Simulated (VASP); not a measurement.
# ZnSe4 (Cmmm) in VASP: notebook

Runs on ZnSe4. Level: PBE. Tasks: single point.

All numbers are computed with VASP 6.6.1; they aren't measurements. Logs are shortened: lines on timing, memory, paths and dates and some standing lists are left out, and cuts for length are marked.

## 1. The cell of the first run

The structure is orthorhombic, space group Cmmm (No. 65). The conventional cell has a = 5.363 Å, b = 7.110 Å, c = 8.063 Å, α = 90.00°, β = 90.00°, γ = 90.00°. Zn (site symmetry mmm) has 2 Se at 2.28 Å within 3.0 Å. Within 3.0 Å of Se (site symmetry mm2) lie 1 Zn at 2.28 Å and 2 Se at 2.84 Å. Se (site symmetry m2m) has 9 Se at 2.63 to 3.46 Å within 3.5 Å.

The cell was generated, and may not be a known phase.

## 2. Single point, PBE

INCAR

```
SYSTEM = ZnSe4
PREC = Accurate
ENCUT = 500
EDIFF = 1E-6
ISMEAR = 0
SIGMA = 0.2
LREAL = .False.
LASPH = .True.
NELM = 120
ALGO = Normal
ISIF = 2
LWAVE = .False.
LCHARG = .True.
GGA = PE
LELF = .True.
LVHAR = .True.
NBANDS = 26
GGA_COMPAT = .False.
```

KPOINTS

```
Automatic mesh
0
Gamma
  4 4 3
  0 0 0
```

POSCAR

```
ZnSe4
1.0
    2.6812982412     -3.5548807523      0.0000000000
    2.6812982412      3.5548807523      0.0000000000
    0.0000000000      0.0000000000      8.0629933867
Zn Se
1 4
Direct
    0.0000000000      0.0000000000      0.0000000000
    0.0000000000      0.0000000000      0.7169324656
    0.0000000000      0.0000000000      0.2830675344
    0.3147670042      0.6852329958      0.5000000000
    0.6852329958      0.3147670042      0.5000000000
```

Potentials or basis: VASP PAW PBE potentials, release 64 (Zn, Se).

The run is started by

```sh
$ cat potpaw_PBE.64/Zn/POTCAR potpaw_PBE.64/Se/POTCAR > POTCAR
$ mpirun -np 1 vasp_std > vasp.out
```

OUTCAR:

```text
SYSTEM = ZnSe4
   PREC = Accurate
   ENCUT = 500
   EDIFF = 1E-6
   ISMEAR = 0
   LREAL = .False.
   LASPH = .True.
   NELM = 120
   ISIF = 2
   GGA = PE

 ion  position               nearest neighbor table
   1  0.000  0.000  0.000-   2 2.28   3 2.28
   2  0.000  0.000  0.717-   1 2.28
   3  0.000  0.000  0.283-   1 2.28
   4  0.315  0.685  0.500-   5 2.63
   5  0.685  0.315  0.500-   4 2.63

  LATTYP: Found a base centered orthorhombic cell.
 ALAT       =     5.3625964824
 B/A-ratio  =     1.3258057972
 C/A-ratio  =     1.5035614582

  Lattice vectors:

 A1 = (   2.6812982412,  -3.5548807523,   0.0000000000)
 A2 = (   2.6812982412,   3.5548807523,   0.0000000000)
 A3 = (   0.0000000000,   0.0000000000,   8.0629933867)

Analysis of symmetry for initial positions (statically):
=====================================================================
 Subroutine PRICEL returns:
 Original cell was already a primitive cell.

 Routine SETGRP: Setting up the symmetry group for a
 base centered orthorhombic supercell.

 Subroutine GETGRP returns: Found  8 space group operations
 (whereof  8 operations were pure point group operations)
 out of a pool of  8 trial point group operations.

The static configuration has the point symmetry D_2h.

Analysis of symmetry for dynamics (positions and initial velocities):
=====================================================================
 Subroutine PRICEL returns:
 Original cell was already a primitive cell.

 Routine SETGRP: Setting up the symmetry group for a
 base centered orthorhombic supercell.

 Subroutine GETGRP returns: Found  8 space group operations
 (whereof  8 operations were pure point group operations)
 out of a pool of  8 trial point group operations.

The dynamic configuration has the point symmetry D_2h.

 Subroutine INISYM returns: Found  8 space group operations
 (whereof  8 operations are pure point group operations),
 and found     1 'primitive' translations

----------------------------------------------------------------------------------------

                                     Primitive cell

  volume of cell :     153.7080

  direct lattice vectors                    reciprocal lattice vectors
     2.681298241 -3.554880752  0.000000000     0.186476831 -0.140651694  0.000000000
     2.681298241  3.554880752  0.000000000     0.186476831  0.140651694  0.000000000
     0.000000000  0.000000000  8.062993387     0.000000000  0.000000000  0.124023418

  length of vectors
     4.452700015  4.452700015  8.062993387     0.233573345  0.233573345  0.124023418

  position of ions in fractional coordinates (direct lattice)
     0.000000000  0.000000000  0.000000000
     0.000000000  0.000000000  0.716932466
     0.000000000  0.000000000  0.283067534
     0.314767004  0.685232996  0.500000000
     0.685232996  0.314767004  0.500000000

  ion indices of the primitive-cell ions
   primitive index   ion index
                 1           1
                 2           2
                 3           3
                 4           4
                 5           5

----------------------------------------------------------------------------------------

 KPOINTS: Automatic mesh

Automatic generation of k-mesh.
 Grid dimensions read from file:
 generate k-points for:    4    4    3

 Generating k-lattice:

  Cartesian coordinates                     Fractional coordinates (reciprocal lattice)
     0.046619208 -0.035162924  0.000000000     0.250000000  0.000000000  0.000000000
     0.046619208  0.035162924  0.000000000     0.000000000  0.250000000  0.000000000
     0.000000000  0.000000000  0.041341139     0.000000000  0.000000000  0.333333333

  Length of vectors
     0.058393336  0.058393336  0.041341139

  Shift w.r.t. Gamma in fractional coordinates (k-lattice)
     0.000000000  0.000000000  0.000000000

 Subroutine IBZKPT returns following result:
 ===========================================

 Found     14 irreducible k-points:

 Following reciprocal coordinates:
            Coordinates               Weight
  0.000000  0.000000  0.000000      1.000000
  0.250000  0.000000  0.000000      4.000000
  0.500000  0.000000  0.000000      2.000000
  0.250000  0.250000  0.000000      2.000000
  0.500000  0.250000  0.000000      4.000000
 -0.250000  0.250000  0.000000      2.000000
  0.500000  0.500000  0.000000      1.000000
  0.000000  0.000000  0.333333      2.000000
  0.250000  0.000000  0.333333      8.000000
  0.500000  0.000000  0.333333      4.000000
  0.250000  0.250000  0.333333      4.000000
  0.500000  0.250000  0.333333      8.000000
 -0.250000  0.250000  0.333333      4.000000
  0.500000  0.500000  0.333333      2.000000
   k-points           NKPTS =     14   k-points in BZ     NKDIM =     14   number of bands    NBANDS=     26
   number of dos      NEDOS =    301   number of ions     NIONS =      5
   total plane-waves  NPLWV =  61440
   dimension x,y,z NGX =    32 NGY =   32 NGZ =   60
   dimension x,y,z NGXF=    64 NGYF=   64 NGZF=  120
   ions per type =               1   4
   NGX,Y,Z   is equivalent  to a cutoff of  11.95, 11.95, 12.37 a.u.
   NGXF,Y,Z  is equivalent  to a cutoff of  23.90, 23.90, 24.74 a.u.
 SYSTEM =  ZnSe4
   PREC   = accura    normal or accurate (medium, high low for compatibility)
   ISTART =      0    job   : 0-new  1-cont  2-samecut
   ICHARG =      2    charge: 1-file 2-atom 10-const
   ISPIN  =      1    spin polarized calculation?
   LNONCOLLINEAR =      F non collinear calculations
   LSORBIT =      F    spin-orbit coupling
   LASPH  =      T    aspherical Exc in radial PAW
   ENCUT  =  500.0 eV  36.75 Ry    6.06 a.u.   8.12  8.12 14.70*2*pi/ulx,y,z
   NELM   =    120;   NELMIN=  2; NELMDL= -5     # of ELM steps
   EDIFF  = 0.1E-05   stopping-criterion for ELM
   LREAL  =      F    real-space projection
   EDIFFG = 0.1E-04   stopping-criterion for IOM
   NSW    =      0    number of steps for IOM
   IBRION =     -1    ionic relax: 0-MD 1-quasi-New 2-CG
   NFREE  =      0    steps in history (QN), initial steepest desc. (CG)
   ISIF   =      2    stress and relaxation
   ISYM   =      2    0-nonsym 1-usesym 2-fastsym
   POTIM  = 0.5000    time-step for ionic-motion
   TEBEG  =    0.0;   TEEND  =   0.0 temperature during run
   PSTRESS=    0.0 pullay stress
   NELECT =      36.0000    total number of electrons
   NUPDOWN=      -1.0000    fix difference up-down
   EMIN   =  10.00;   EMAX   =-10.00  energy-range for DOS
   EFERMI =   0.00;   METHOD = LEGACY
   ISMEAR =     0;   SIGMA  =   0.20  broadening in eV -4-tet -1-fermi 0-gaus
   EFERMI_NEDOS =   21; number of points for ismear=-14 and -15
   IALGO  =     38    algorithm
   IMIX   =      4    mixing-type and parameters
     AMIX     =   0.40;   BMIX     =  1.00
     AMIX_MAG =   1.60;   BMIX_MAG =  1.00
  volume/ion in A,a.u.               =      30.74       207.45
  Fermi-wavevector in a.u.,A,eV,Ry     =   1.009122  1.906963 13.855172  1.018326
  Thomas-Fermi vector in A             =   2.142031
   LORBIT       =      0    0 simple, 1 ext, 2 COOP (PROOUT), +10 PAW based schemes
   GGA     = PE    functional components
   LHFCALC =     F    Hartree Fock is set to
   AEXX    =    0.0000 exact exchange contribution
   IVDW    =     0    specifies the selected vdW correction
   LEPSILON=     F    determine dielectric tensor
   LRPA    =     F    only Hartree local field effects (RPA)
 non-spin polarized calculation
 Gauss-broadening in eV      SIGMA  =   0.20
  energy-cutoff  :      500.00
  volume of cell :      153.71
 maximum number of plane-waves:      3918
   NGX = 17   NGY = 17   NGZ = 29

 number of electron      36.0000035 magnetization

 Free energy of the ion-electron system (eV)
  ---------------------------------------------------
  ext. energy  EPLUGINS =         0.00000000
  ---------------------------------------------------
  free energy    TOTEN  =       -13.38128956 eV

  energy without entropy =      -13.34173027  energy(sigma->0) =      -13.36150992

 E-fermi :   1.2524     XC(G=0):  -8.0637

 val. band max:        1.2274038192   @ k =   0.2500   0.2500   0.3333
 cond. band min:       1.4430698136   @ k =   0.2500   0.0000   0.0000
 fundamental gap:      0.2156659944
 Fermi energy:         1.2524101374

 k-point     1 :       0.0000    0.0000    0.0000
  band No.  band energies     occupation
      1     -13.9327      2.00000
      2     -11.1224      2.00000
      3     -10.8639      2.00000
      4      -9.8299      2.00000
      5      -6.0809      2.00000
      6      -5.9693      2.00000
[... 18 lines left out ...]
     25       7.2115      0.00000
     26       7.5568      0.00000

 k-point     2 :       0.2500    0.0000    0.0000
  band No.  band energies     occupation
      1     -13.5602      2.00000
      2     -11.2804      2.00000
      3     -11.0560      2.00000
      4     -10.1524      2.00000
      5      -6.0845      2.00000
      6      -5.9764      2.00000
[... 18 lines left out ...]
     25       6.9311      0.00000
     26       8.0462      0.00000

 k-point     3 :       0.5000    0.0000    0.0000
  band No.  band energies     occupation
      1     -12.6616      2.00000
      2     -12.3753      2.00000
      3     -10.9867      2.00000
      4     -10.2721      2.00000
      5      -6.0818      2.00000
      6      -5.9859      2.00000
[... 18 lines left out ...]
     25       7.1752      0.00000
     26       8.8646      0.00000

 k-point     4 :       0.2500    0.2500    0.0000
  band No.  band energies     occupation
      1     -13.0674      2.00000
      2     -11.2387      2.00000
      3     -11.0916      2.00000
      4     -10.9892      2.00000
      5      -6.2765      2.00000
      6      -5.9818      2.00000
[... 18 lines left out ...]
     25       8.5040      0.00000
     26       9.0469      0.00000
[... 206 lines left out ...]
      1     -12.5063      2.00000
      2     -12.0516      2.00000
      3     -11.1866      2.00000
      4     -10.5606      2.00000
      5      -6.0801      2.00000
      6      -5.9823      2.00000
[... 18 lines left out ...]
     25       8.0611      0.00000
     26       8.4454      0.00000

 k-point    13 :      -0.2500    0.2500    0.3333
  band No.  band energies     occupation
      1     -13.3524      2.00000
      2     -11.3920      2.00000
      3     -11.1929      2.00000
      4      -9.9758      2.00000
      5      -6.0565      2.00000
      6      -5.9785      2.00000
[... 18 lines left out ...]
     25       7.4883      0.00000
     26       8.2742      0.00000

 k-point    14 :       0.5000    0.5000    0.3333
  band No.  band energies     occupation
      1     -12.1698      2.00000
      2     -11.8008      2.00000
      3     -11.2699      2.00000
      4     -11.0503      2.00000
      5      -6.0845      2.00000
      6      -5.9871      2.00000
[... 18 lines left out ...]
     25       6.9209      0.00000
     26       8.1370      0.00000

------------------------ aborting loop because EDIFF is reached ----------------------------------------

  FORCE on cell =-STRESS in cart. coord.  units (eV):
  Direction    XX          YY          ZZ          XY          YZ          ZX
  --------------------------------------------------------------------------------------
  -------------------------------------------------------------------------------------
  Total        0.0116453      0.4958017      0.8084294      0.0000000      0.0000000      0.0000000
  in kB        0.1213848      5.1679951      8.4266741      0.0000000      0.0000000      0.0000000
  external PRESSURE =       4.5720180 kB  Pullay stress =       0.0000000 kB

 VOLUME and BASIS-vectors are now :
 -----------------------------------------------------------------------------
  energy-cutoff  :      500.00
  volume of cell :      153.71
      direct lattice vectors                 reciprocal lattice vectors
     2.681298241 -3.554880752  0.000000000     0.186476831 -0.140651694  0.000000000
     2.681298241  3.554880752  0.000000000     0.186476831  0.140651694  0.000000000
     0.000000000  0.000000000  8.062993387     0.000000000  0.000000000  0.124023418

 POSITION                                       TOTAL-FORCE (eV/Angst)
 -----------------------------------------------------------------------------------
      0.00000      0.00000      0.00000         0.000000     -0.000000     -0.000000
      0.00000      0.00000      5.78062         0.000000     -0.000000     -0.053304
      0.00000      0.00000      2.28237        -0.000000     -0.000000      0.053304
      2.68130      1.31696      4.03150         0.000000      0.031909      0.000000
      2.68130     -1.31696      4.03150         0.000000     -0.031909     -0.000000
 -----------------------------------------------------------------------------------
    total drift:                               -0.000000     -0.000000      0.000000

  FREE ENERGIE OF THE ION-ELECTRON SYSTEM (eV)
  ---------------------------------------------------
  free  energy   TOTEN  =       -13.3812895585 eV

  energy  without entropy=      -13.3417302740  energy(sigma->0) =      -13.36150992
```

It took 47 s on 1 thread of Intel Xeon 8481C, shared host; peak memory 0.24 GiB.

What came out:

```yaml
Free_energy: -13.3813 eV
Pressure: 0.5 GPa
Largest_force: 0.053 eV/Å
Band_gap_on_the_k_mesh: 0.06 eV (least direct gap 0.36 eV)
```

Forces in eV/Å, atoms in the order of the input:
```
Zn   0.000  0.000  0.000
Se   0.000  0.000 -0.053
Se   0.000  0.000  0.053
Se   0.000  0.032  0.000
Se   0.000 -0.032  0.000
```

Stress tensor (GPa, compression positive):
```
0.01 0.00 0.00
0.00 0.52 0.00
0.00 0.00 0.84
```

Caveat: the smearing spreads over this small gap.

## 3. Single point, PBE

This run uses another cell than the first one, of 26.21 Å³/atom.

INCAR

```
SYSTEM = ZnSe4
  PREC = Accurate
  ENCUT = 500
  EDIFF = 1E-6
  ISMEAR = 0
  SIGMA = 0.2
  LREAL = .FALSE.
  LASPH = .TRUE.
  NELM = 120
  ALGO = Normal
  ISIF = 2
  LWAVE = .FALSE.
  LCHARG = .TRUE.
  GGA = PE
  LELF = .TRUE.
  LVHAR = .TRUE.
  NBANDS = 26
  GGA_COMPAT = .FALSE.
```

KPOINTS

```
regular mesh
0
G
  3 3 5
  0 0 0
```

POSCAR

```
ZnSe4
1.0
    4.4372948854     -3.9453403845      0.0000000000
    4.4372948854      3.9453403845      0.0000000000
    0.0000000000      0.0000000000      3.7429907684
Zn Se
1 4
Direct
    0.0000000000      0.0000000000      0.0000000000
    0.8047462238      0.1952537762      0.5000000000
    0.1952537762      0.8047462238      0.5000000000
    0.3715397669      0.3715397669      0.0000000000
    0.6284602331      0.6284602331      0.0000000000
```

Potentials or basis: VASP PAW PBE potentials, release 64 (Zn, Se).

The run is started by

```sh
$ cat potpaw_PBE.64/Zn/POTCAR potpaw_PBE.64/Se/POTCAR > POTCAR
$ mpirun -np 1 vasp_std > vasp.out
```

It took 43 s on 1 thread of Intel Xeon (Emerald Rapids), shared host; peak memory 0.25 GiB.

It converged, with:

- Free energy: -13.9164 eV
- Pressure: 0.3 GPa
- Largest force: 0.030 eV/Å
- Band gap on the k mesh: zero (bands 18 and 19 overlap by 1.19 eV)

Forces on the atoms (eV/Å):
```
Zn   0.000  0.000  0.000
Se   0.000  0.030  0.000
Se   0.000 -0.030  0.000
Se  -0.003  0.000  0.000
Se   0.003  0.000  0.000
```

Stress tensor (GPa, compression positive):
```
0.47 0.00 0.00
0.00 0.21 0.00
0.00 0.00 0.12
```

Levels at points of the mesh, in eV from the Fermi level:
```csv
k point,band 14,band 15,band 16,band 17,band 18,band 19,band 20,band 21,band 22,band 23
"(0.00, 0.00, 0.00)",-2.75,-2.63,-0.91,-0.13,0.72,0.76,1.05,2.64,2.71,5.44
```

## 4. Single point, PBE

This run uses another cell than the first one, of 21.68 Å³/atom.

INCAR

```
SYSTEM = ZnSe4
PREC = Accurate
ENCUT = 500
EDIFF = 1E-6
ISMEAR = 0
SIGMA = 0.2
LREAL = .False.
LASPH = .True.
NELM = 120
ALGO = Normal
ISIF = 2
LWAVE = .False.
LCHARG = .False.
GGA = PE
NBANDS = 26
GGA_COMPAT = .False.
```

KPOINTS

```
Automatic mesh
0
Gamma
  3 3 5
  0 0 0
```

POSCAR

```
ZnSe4
1.0
    3.6066878833     -3.9772095440      0.0000000000
    3.6066878833      3.9772095440      0.0000000000
    0.0000000000      0.0000000000      3.7777675090
Zn Se
1 4
Direct
    0.5000000000      0.5000000000      0.5000000000
    0.8251241362      0.1748758638      0.5000000000
    0.2443064572      0.2443064572      0.0000000000
    0.7556935428      0.7556935428      0.0000000000
    0.1748758638      0.8251241362      0.5000000000
```

The run is started by

```sh
$ cat potpaw_PBE.64/Zn/POTCAR potpaw_PBE.64/Se/POTCAR > POTCAR
$ mpirun -np 1 vasp_std > vasp.out
```

Run time: 32 s. Hardware: 1 thread of Intel Xeon 8481C, shared host; peak memory 0.2 GiB.

Results (log left out):

```yaml
Free_energy: -13.6542 eV
Pressure: 0.3 GPa
Largest_force: 0.008 eV/Å
Band_gap_on_the_k_mesh: zero (bands 18 and 19 overlap by 2.15 eV)
```

Forces in eV/Å, atoms in the order of the input:
```
Zn   0.000  0.000  0.000
Se   0.000  0.000  0.000
Se  -0.008  0.000  0.000
Se   0.008  0.000  0.000
Se   0.000  0.000  0.000
```

Stress tensor (GPa, compression positive):
```
-0.34  0.00  0.00
 0.00  0.42  0.00
 0.00  0.00  0.68
```

Levels at points of the mesh, in eV from the Fermi level:
| k point | band 14 | band 15 | band 16 | band 17 | band 18 | band 19 | band 20 | band 21 | band 22 | band 23 |
| --- | --- | --- | --- | --- | --- | --- | --- | --- | --- | --- |
| (0.00, 0.00, 0.00) | -2.98 | -1.00 | -0.76 | -0.34 | 1.02 | 1.10 | 1.33 | 1.40 | 2.70 | 4.52 |

Caveat: the k points lie up to 0.39 Å⁻¹ apart, too coarse for converged energies and pressures of a metal.

## 5. The runs side by side

```tsv
cell	k mesh	gap on the mesh (eV)	pressure (GPa)	largest force (eV/Å)
a = 4.453, b = 4.453, c = 8.063 Å, angles 90.0, 90.0, 105.9°, 5 atoms, atomic positions A	4 × 4 × 3	0.06	0.5	0.05
a = 5.938, b = 5.938, c = 3.743 Å, angles 90.0, 90.0, 83.3°, 5 atoms, atomic positions B	3 × 3 × 5	none	0.3	0.03
a = 5.369, b = 5.369, c = 3.778 Å, angles 90.0, 90.0, 95.6°, 5 atoms, atomic positions C	3 × 3 × 5	none	0.3	0.01
```

Alike in all rows: task single point; level PBE; potentials or basis VASP PAW PBE potentials, release 64 (Zn, Se); no spin polarisation; cutoff (eV) 500; smearing gaussian 0.2 eV.

Caveats: some runs use coarse meshes; the smearing spreads over this small gap (at least some runs).

Total energies depend on the potentials used, so only differences within one code and one set of settings carry meaning.

The gap in the log of VASP goes by the Fermi energy; the results here count the filled bands.